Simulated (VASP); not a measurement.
# YGa2Au2 (I4/mmm) in VASP: single point with r2SCAN

Aim: the single point of YGa2Au2 with r2SCAN.

All numbers are computed with VASP 6.6.1; they aren't measurements. Logs are shortened: lines on timing, memory, paths and dates and some standing lists are left out, and cuts for length are marked.

**1. The cell of the first run**

The structure is tetragonal, space group I4/mmm (No. 139). Conventional cell: a = 4.345 Å, b = 4.345 Å, c = 10.248 Å, α = 90.00°, β = 90.00°, γ = 90.00°. Y (site symmetry 4/mmm) has 10 Ga at 3.33 to 3.84 Å and 8 Au at 3.36 Å and 4 Y at 4.34 Å within 4.4 Å. Ga (site symmetry 4mm) has 4 Au at 2.52 Å and 1 Ga at 2.56 Å and 4 Y at 3.33 Å within 3.4 Å. Within 3.4 Å of Au (site symmetry -4m2) lie 4 Ga at 2.52 Å and 4 Au at 3.07 Å and 4 Y at 3.36 Å.

**2. Single point, r2SCAN**

File POSCAR:

```
YGa2Au2
1.0
    0.0000000000      4.3448300000      0.0000000000
    4.3448300000      0.0000000000      0.0000000000
    2.1724150000      2.1724150000     -5.1240090000
Y Ga Au
1 2 2
Direct
    0.0000000000      0.0000000000      0.0000000000
    0.3750000000      0.3750000000      0.2500000000
    0.6250000000      0.6250000000      0.7500000000
    0.7500000000      0.2500000000      0.5000000000
    0.2500000000      0.7500000000      0.5000000000
```

File INCAR.step1:

```
SYSTEM = YGa2Au2
PREC = Accurate
ENCUT = 520
ISMEAR = -1
SIGMA = 0.1
LREAL = .False.
LASPH = .True.
NELM = 100
NBANDS = 38
GGA = PE
ALGO = Normal
EDIFF = 1E-4
LWAVE = .True.
LCHARG = .False.
```

File INCAR.step2:

```
SYSTEM = YGa2Au2
PREC = Accurate
ENCUT = 520
EDIFF = 1E-6
ISMEAR = -1
SIGMA = 0.1
LREAL = .False.
LASPH = .True.
NELM = 100
ALGO = Normal
ISIF = 2
LWAVE = .False.
LCHARG = .True.
METAGGA = R2SCAN
LMIXTAU = .True.
LELF = .True.
LVHAR = .True.
NBANDS = 38
ISTART = 1
```

File KPOINTS:

```
regular mesh
0
Gamma
  8 8 8
  0 0 0
```

Potentials or basis: VASP PAW PBE potentials, release 64 (Y_sv, Ga_d, Au).

Launch:

```
> cat potpaw_PBE.64/Y_sv/POTCAR potpaw_PBE.64/Ga_d/POTCAR potpaw_PBE.64/Au/POTCAR > POTCAR
> cp INCAR.step1 INCAR
> mpirun -np 1 vasp_std > vasp.out
> cp INCAR.step2 INCAR
> mpirun -np 1 vasp_std > vasp.out
```

OUTCAR:

```text
SYSTEM = YGa2Au2
   PREC = Accurate
   ENCUT = 520
   EDIFF = 1E-6
   ISMEAR = -1
   LREAL = .False.
   LASPH = .True.
   NELM = 100
   ISIF = 2
   METAGGA = R2SCAN
   ISTART = 1

 ion  position               nearest neighbor table
   1  0.000  0.000  0.000-   3 3.33   3 3.33   3 3.33   2 3.33   3 3.33   2 3.33   2 3.33   2 3.33
                             5 3.36   4 3.36   5 3.36   4 3.36   4 3.36   5 3.36   5 3.36   4 3.36
   2  0.375  0.375  0.250-   4 2.52   5 2.52   5 2.52   4 2.52   3 2.56   1 3.33   1 3.33   1 3.33
                             1 3.33
   3  0.625  0.625  0.750-   5 2.52   4 2.52   4 2.52   5 2.52   2 2.56   1 3.33   1 3.33   1 3.33
                             1 3.33
   4  0.750  0.250  0.500-   2 2.52   2 2.52   3 2.52   3 2.52   5 3.07   5 3.07   5 3.07   5 3.07
                             1 3.36   1 3.36   1 3.36   1 3.36
   5  0.250  0.750  0.500-   2 2.52   2 2.52   3 2.52   3 2.52   4 3.07   4 3.07   4 3.07   4 3.07
                             1 3.36   1 3.36   1 3.36   1 3.36

  LATTYP: Found a body centered tetragonal cell.
 ALAT       =     4.3448300000
 C/A-ratio  =     2.3586694992

  Lattice vectors:

 A1 = (  -2.1724150000,   2.1724150000,   5.1240090000)
 A2 = (   2.1724150000,  -2.1724150000,   5.1240090000)
 A3 = (   2.1724150000,   2.1724150000,  -5.1240090000)

Analysis of symmetry for initial positions (statically):
=====================================================================
 Subroutine PRICEL returns:
 Original cell was already a primitive cell.

 Routine SETGRP: Setting up the symmetry group for a
 body centered tetragonal supercell.

 Subroutine GETGRP returns: Found 16 space group operations
 (whereof 16 operations were pure point group operations)
 out of a pool of 16 trial point group operations.

The static configuration has the point symmetry D_4h.

Analysis of symmetry for dynamics (positions and initial velocities):
=====================================================================
 Subroutine PRICEL returns:
 Original cell was already a primitive cell.

 Routine SETGRP: Setting up the symmetry group for a
 body centered tetragonal supercell.

 Subroutine GETGRP returns: Found 16 space group operations
 (whereof 16 operations were pure point group operations)
 out of a pool of 16 trial point group operations.

The dynamic configuration has the point symmetry D_4h.

 Subroutine INISYM returns: Found 16 space group operations
 (whereof 16 operations are pure point group operations),
 and found     1 'primitive' translations

----------------------------------------------------------------------------------------

                                     Primitive cell

  volume of cell :      96.7287

  direct lattice vectors                    reciprocal lattice vectors
     0.000000000  4.344830000  0.000000000     0.000000000  0.230158602  0.097579844
     4.344830000  0.000000000  0.000000000     0.230158602  0.000000000  0.097579844
     2.172415000  2.172415000 -5.124009000     0.000000000  0.000000000 -0.195159688

  length of vectors
     4.344830000  4.344830000  5.974465842     0.249989616  0.249989616  0.195159688

  position of ions in fractional coordinates (direct lattice)
     0.000000000  0.000000000  0.000000000
     0.375000000  0.375000000  0.250000000
     0.625000000  0.625000000  0.750000000
     0.750000000  0.250000000  0.500000000
     0.250000000  0.750000000  0.500000000

  ion indices of the primitive-cell ions
   primitive index   ion index
                 1           1
                 2           2
                 3           3
                 4           4
                 5           5

----------------------------------------------------------------------------------------

 KPOINTS: regular mesh

Automatic generation of k-mesh.
 Grid dimensions read from file:
 generate k-points for:    8    8    8

 Generating k-lattice:

  Cartesian coordinates                     Fractional coordinates (reciprocal lattice)
     0.000000000  0.028769825  0.012197481     0.125000000  0.000000000  0.000000000
     0.028769825  0.000000000  0.012197481     0.000000000  0.125000000  0.000000000
     0.000000000  0.000000000 -0.024394961     0.000000000  0.000000000  0.125000000

  Length of vectors
     0.031248702  0.031248702  0.024394961

  Shift w.r.t. Gamma in fractional coordinates (k-lattice)
     0.000000000  0.000000000  0.000000000

 Subroutine IBZKPT returns following result:
 ===========================================

 Found     59 irreducible k-points:

 Following reciprocal coordinates:
            Coordinates               Weight
  0.000000  0.000000  0.000000      1.000000
  0.125000  0.000000  0.000000      8.000000
  0.250000  0.000000  0.000000      8.000000
  0.375000  0.000000  0.000000      8.000000
  0.500000  0.000000  0.000000      4.000000
  0.125000  0.125000  0.000000      8.000000
[... 16 lines left out ...]
  0.250000  0.000000  0.125000      4.000000
  0.375000  0.000000  0.125000      8.000000
 [... further k-points ...]
   k-points           NKPTS =     59   k-points in BZ     NKDIM =     59   number of bands    NBANDS=     38
   number of dos      NEDOS =    301   number of ions     NIONS =      5
   total plane-waves  NPLWV =  49152
   dimension x,y,z NGX =    32 NGY =   32 NGZ =   48
   dimension x,y,z NGXF=    64 NGYF=   64 NGZF=   96
   ions per type =               1   2   2
   NGX,Y,Z   is equivalent  to a cutoff of  12.24, 12.24, 13.36 a.u.
   NGXF,Y,Z  is equivalent  to a cutoff of  24.49, 24.49, 26.71 a.u.
 SYSTEM =  YGa2Au2
   PREC   = accura    normal or accurate (medium, high low for compatibility)
   ISTART =      1    job   : 0-new  1-cont  2-samecut
   ICHARG =      0    charge: 1-file 2-atom 10-const
   ISPIN  =      1    spin polarized calculation?
   LNONCOLLINEAR =      F non collinear calculations
   LSORBIT =      F    spin-orbit coupling
   LASPH  =      T    aspherical Exc in radial PAW
   ENCUT  =  520.0 eV  38.22 Ry    6.18 a.u.   8.08  8.08 11.11*2*pi/ulx,y,z
   NELM   =    100;   NELMIN=  2; NELMDL=  0     # of ELM steps
   EDIFF  = 0.1E-05   stopping-criterion for ELM
   LREAL  =      F    real-space projection
   EDIFFG = 0.1E-04   stopping-criterion for IOM
   NSW    =      0    number of steps for IOM
   IBRION =     -1    ionic relax: 0-MD 1-quasi-New 2-CG
   NFREE  =      0    steps in history (QN), initial steepest desc. (CG)
   ISIF   =      2    stress and relaxation
   ISYM   =      2    0-nonsym 1-usesym 2-fastsym
   POTIM  = 0.5000    time-step for ionic-motion
   TEBEG  =    0.0;   TEEND  =   0.0 temperature during run
   PSTRESS=    0.0 pullay stress
   NELECT =      59.0000    total number of electrons
   NUPDOWN=      -1.0000    fix difference up-down
   EMIN   =  10.00;   EMAX   =-10.00  energy-range for DOS
   EFERMI =   0.00;   METHOD = LEGACY
   ISMEAR =    -1;   SIGMA  =   0.10  broadening in eV -4-tet -1-fermi 0-gaus
   EFERMI_NEDOS =   21; number of points for ismear=-14 and -15
   IALGO  =     38    algorithm
   IMIX   =      4    mixing-type and parameters
     AMIX     =   0.40;   BMIX     =  1.00
     AMIX_MAG =   1.60;   BMIX_MAG =  1.00
  volume/ion in A,a.u.               =      19.35       130.55
  Fermi-wavevector in a.u.,A,eV,Ry     =   1.388376  2.623650 26.226416  1.927587
  Thomas-Fermi vector in A             =   2.512508
   LORBIT       =      0    0 simple, 1 ext, 2 COOP (PROOUT), +10 PAW based schemes
   METAGGA = R2SCAN    functional components
   LHFCALC =     F    Hartree Fock is set to
   AEXX    =    0.0000 exact exchange contribution
   IVDW    =     0    specifies the selected vdW correction
   LEPSILON=     F    determine dielectric tensor
   LRPA    =     F    only Hartree local field effects (RPA)
 non-spin polarized calculation
  energy-cutoff  :      520.00
  volume of cell :       96.73
 maximum number of plane-waves:      2640
   NGX = 17   NGY = 17   NGZ = 23

 number of electron      59.0000006 magnetization

 Free energy of the ion-electron system (eV)
  ---------------------------------------------------
  ext. energy  EPLUGINS =         0.00000000
  ---------------------------------------------------
  free energy    TOTEN  =      -147.50906216 eV

  energy without entropy =     -147.43698133  energy(sigma->0) =     -147.47302174

 E-fermi :   6.8553     XC(G=0): -12.3902

 val. band max:        6.8409549690   @ k =   0.2500   0.1250   0.0000
 cond. band min:       6.8574283529   @ k =   0.2500   0.0000   0.1250
 fundamental gap:      0.0164733840
 Fermi energy:         6.8553058488

 k-point     1 :       0.0000    0.0000    0.0000
  band No.  band energies     occupation
      1     -38.0070      2.00000
      2     -17.3190      2.00000
      3     -17.2689      2.00000
      4     -17.2689      2.00000
      5      -8.5954      2.00000
      6      -8.5022      2.00000
[... 30 lines left out ...]
     37      11.7307      0.00000
     38      11.7307      0.00000

 k-point     2 :       0.1250    0.0000    0.0000
  band No.  band energies     occupation
      1     -38.0068      2.00000
      2     -17.3187      2.00000
      3     -17.2761      2.00000
      4     -17.2683      2.00000
      5      -8.5956      2.00000
      6      -8.5073      2.00000
[... 30 lines left out ...]
     37      11.6635      0.00000
     38      11.8075      0.00000

 k-point     3 :       0.2500    0.0000    0.0000
  band No.  band energies     occupation
      1     -38.0061      2.00000
      2     -17.3179      2.00000
      3     -17.2933      2.00000
      4     -17.2667      2.00000
      5      -8.5959      2.00000
      6      -8.5195      2.00000
[... 30 lines left out ...]
     37      11.9166      0.00000
     38      12.5261      0.00000

 k-point     4 :       0.3750    0.0000    0.0000
  band No.  band energies     occupation
      1     -38.0055      2.00000
      2     -17.3173      2.00000
      3     -17.3101      2.00000
      4     -17.2651      2.00000
      5      -8.5954      2.00000
      6      -8.5319      2.00000
[... 30 lines left out ...]
     37      11.8147      0.00000
     38      12.5692      0.00000
[... 703 lines left out ...]
      4     -17.2688      2.00000
      5      -8.5960      2.00000
      6      -8.5037      2.00000
[... 30 lines left out ...]
     37      11.5677      0.00000
     38      11.5677      0.00000

 k-point    23 :       0.2500    0.0000    0.1250
  band No.  band energies     occupation
      1     -38.0062      2.00000
      2     -17.3171      2.00000
      3     -17.2934      2.00000
      4     -17.2667      2.00000
      5      -8.5955      2.00000
      6      -8.5186      2.00000
[... 30 lines left out ...]
     37      11.8945      0.00000
     38      12.5263      0.00000

 k-point    24 :       0.3750    0.0000    0.1250
  band No.  band energies     occupation
      1     -38.0055      2.00000
      2     -17.3163      2.00000
      3     -17.3104      2.00000
      4     -17.2651      2.00000
      5      -8.5952      2.00000
      6      -8.5309      2.00000
[... 30 lines left out ...]
     37      12.0942      0.00000
     38      12.5856      0.00000

 [... further k-points ...]

------------------------ aborting loop because EDIFF is reached ----------------------------------------

  FORCE on cell =-STRESS in cart. coord.  units (eV):
  Direction    XX          YY          ZZ          XY          YZ          ZX
  --------------------------------------------------------------------------------------
  -------------------------------------------------------------------------------------
  Total        2.6243103      2.6243103     -0.0023804      0.0000000      0.0000000      0.0000000
  in kB       43.4680654     43.4680654     -0.0394280      0.0000000      0.0000000      0.0000000
  external PRESSURE =      28.9655676 kB  Pullay stress =       0.0000000 kB

 VOLUME and BASIS-vectors are now :
 -----------------------------------------------------------------------------
  energy-cutoff  :      520.00
  volume of cell :       96.73
      direct lattice vectors                 reciprocal lattice vectors
     0.000000000  4.344830000  0.000000000     0.000000000  0.230158602  0.097579844
     4.344830000  0.000000000  0.000000000     0.230158602  0.000000000  0.097579844
     2.172415000  2.172415000 -5.124009000     0.000000000  0.000000000 -0.195159688

 POSITION                                       TOTAL-FORCE (eV/Angst)
 -----------------------------------------------------------------------------------
      0.00000      0.00000      0.00000        -0.000000      0.000000      0.000000
      2.17241      2.17241     -1.28100        -0.000000      0.000000      1.280844
      4.34483      4.34483     -3.84301        -0.000000      0.000000     -1.280844
      2.17241      4.34483     -2.56200         0.000000      0.000000     -0.000000
      4.34483      2.17241     -2.56200         0.000000     -0.000000      0.000000
 -----------------------------------------------------------------------------------
    total drift:                               -0.000000     -0.000000     -0.000000

  FREE ENERGIE OF THE ION-ELECTRON SYSTEM (eV)
  ---------------------------------------------------
  free  energy   TOTEN  =      -147.5090621605 eV

  energy  without entropy=     -147.4369813281  energy(sigma->0) =     -147.47302174
```

Run time: 12 min. Hardware: 1 thread of Intel Xeon Platinum 8488C (Sapphire Rapids), shared host; peak memory 0.39 GiB.

Results:

- Free energy: -147.5091 eV
- Pressure: 2.9 GPa
- Largest force: 1.281 eV/Å
- Band gap on the k mesh: zero (an odd number of electrons rules out a gap without spin polarisation)

Forces on the atoms (eV/Å):
```
Y    0.000  0.000  0.000
Ga   0.000  0.000  1.281
Ga   0.000  0.000 -1.281
Au   0.000  0.000  0.000
Au   0.000  0.000  0.000
```

Caveat: the PAW data sets were made with another functional, which shifts forces and pressure a little; spin-orbit coupling is left out, which moves the levels of the heavy elements.
